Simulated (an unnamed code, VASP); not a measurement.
## B in VASP and in the unnamed code

Contents of INCAR:

```
ALGO     = Normal         # electronic algorithm
EDIFF    = 1E-6           # SCF threshold, eV
ENCUT    = 500            # plane-wave cutoff, eV
GGA      = PS             # functional
GGA_COMPAT= F            
ISIF     = 2              # what is computed and relaxed
ISMEAR   = 0              # smearing method
LASPH    = T              # aspherical terms in the spheres
LCHARG   = F              # write CHGCAR
LREAL    = F              # projectors in reciprocal space
LWAVE    = F              # write WAVECAR
NBANDS   = 8              # bands
NELM     = 120            # most SCF steps
PREC     = Accurate       # precision mode
SIGMA    = 0.1            # smearing width, eV
```

KPOINTS

```
k-points
0
Gamma
  38 38 38
```

File POSCAR:

```
B
1.0
    0.0000000000      1.4823515177      3.9739900904
    0.8558212389      0.0000000000      3.9739900904
    0.8558212389      1.4823515177      0.0000000000
B
1
Direct
    0.5000000000      0.5000000000      0.5000000000
```

Input for the unnamed code:

```yaml
crystal:
  lattice:
    - [0.0, 1.4823515177, 3.9739900904]
    - [0.8558212389, 0.0, 3.9739900904]
    - [0.8558212389, 1.4823515177, 0.0]
  atoms:
    - { symbol: B, position: [0.5, 0.5, 0.5] }
kpoints:
  mp_grid: { grid: [38, 38, 38] }
hamiltonian:
  xc: pbesol
scf:
  occupations: { method: gaussian, width: 0.1 }
output:
  forces: true
  eigenvalues: true
  stress: true
```

Alike in both runs: task single point; functional PBEsol; k mesh 38 × 38 × 38; occupations gaussian, width 0.1 eV; no spin polarisation.

```csv
,VASP,unnamed code
version,VASP 6.6.1,unnamed code
potentials or method,"VASP PAW PBE potentials, release 64 (B)","scalar-relativistic, plane waves, PAW"
plane-wave cutoff (eV),500,420
valence electrons in the cell,3,3
```

The unnamed code gave:

```
gap on the k mesh at the Fermi level (eV)                     : none
pressure (GPa)                                                : -1.5
traceless stress, the component that is largest in VASP (GPa) : 0.22
```

Q: What did VASP give for the same quantities?

A: gap on the k mesh at the Fermi level (eV): none; pressure (GPa): -1.3; traceless stress, the component that is largest in VASP (GPa): -0.03.

VASP's potentials were made for PBE, not for PBEsol. A gap of «none» marks a metal or a gap that the smearing closes.

Cost of the runs:

|  | VASP | unnamed code |
| --- | --- | --- |
| wall time | not given | 68 s |
| run on | 1 core | 1 thread |
| processor | virtual AMD Turin | Arm Neoverse N1 |
| launch command | `mpirun -np 1 vasp_std > vasp.out` | `dft run input.yaml --threads 1 --pin off --max-ram 2560MiB --backend cpu --events-out ev --progress --plain --runs-dir out` |

Each time is that of a single run on a host shared with other jobs, which can slow it. A run may also have computed things that aren't shown. The unnamed code was a development build. These times show the scale of the cost.
